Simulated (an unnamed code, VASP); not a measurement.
**KBr in VASP and in the unnamed code**

Contents of POSCAR:

```
KBr
1.0
    0.0000000000      3.3500000000      3.3500000000
    3.3500000000      0.0000000000      3.3500000000
    3.3500000000      3.3500000000      0.0000000000
K Br
1 1
Direct
    0.0000000000      0.0000000000      0.0000000000
    0.5000000000      0.5000000000      0.5000000000
```

File INCAR.step1:

```
  PREC = Accurate
  ENCUT = 520
  EDIFF = 1E-5
  ISMEAR = -1
  SIGMA = 0.02
  LREAL = F
  LASPH = T
  NELM = 80
  ALGO = Normal
  ISIF = 2
  LWAVE = T
  LCHARG = F
  GGA = PE
  NBANDS = 15
```

INCAR.step2

```
  PREC = Accurate
  ENCUT = 520
  EDIFF = 1E-6
  ISMEAR = -1
  SIGMA = 0.02
  LREAL = F
  LASPH = T
  NELM = 80
  ALGO = Normal
  ISIF = 2
  LWAVE = F
  LCHARG = F
  GGA = PE
  LHFCALC = T
  HFSCREEN = 0.2079
  PRECFOCK = Normal
  ISTART = 1
  NBANDS = 15
```

The input KPOINTS:

```
regular mesh
0
Gamma
  6 6 6
```

Input for the unnamed code:

```yaml
crystal:
  lattice:
    - [0, 3.35, 3.35]
    - [3.35, 0, 3.35]
    - [3.35, 3.35, 0]
  atoms:
    - { symbol: K, position: [0, 0, 0] }
    - { symbol: Br, position: [0.5, 0.5, 0.5] }
kpoints:
  mp_grid: { grid: [6, 6, 6] }
hamiltonian:
  xc: hse06
  pseudopotentials:
    kind: all_electron
    relativity: scalar
    datasets: crystal
    dataset_attempts: all
    nuclear_model: point
scf:
  occupations: { method: fermi_dirac, width: 0.02 }
  convergence: { dr2_threshold: "1e-9 eV" }
  max_iter: 400
  exx: { singularity: regularized }
  lower_state_search: "off"
output:
  forces: true
  stress: true
```

Alike in both runs: task single point; functional HSE06; k mesh 6 × 6 × 6; occupations fermi-dirac, width 0.02 eV; no spin polarisation.

|  | VASP | unnamed code |
| --- | --- | --- |
| version | VASP 6.6.1 | unnamed-code development build |
| potentials or method | VASP PAW PBE potentials, release 64 (K_sv, Br), cutoff 520 eV | plane waves, all-electron PAW datasets generated for the crystal |

```csv
,VASP,unnamed code,unnamed code less VASP
gap on the k mesh at the Fermi level (eV),5.47,5.47,+0.004
```

The unnamed code ran all-electron here, and VASP with PAW potentials.

The command was `mpirun -np 1 vasp_std > vasp.out`.
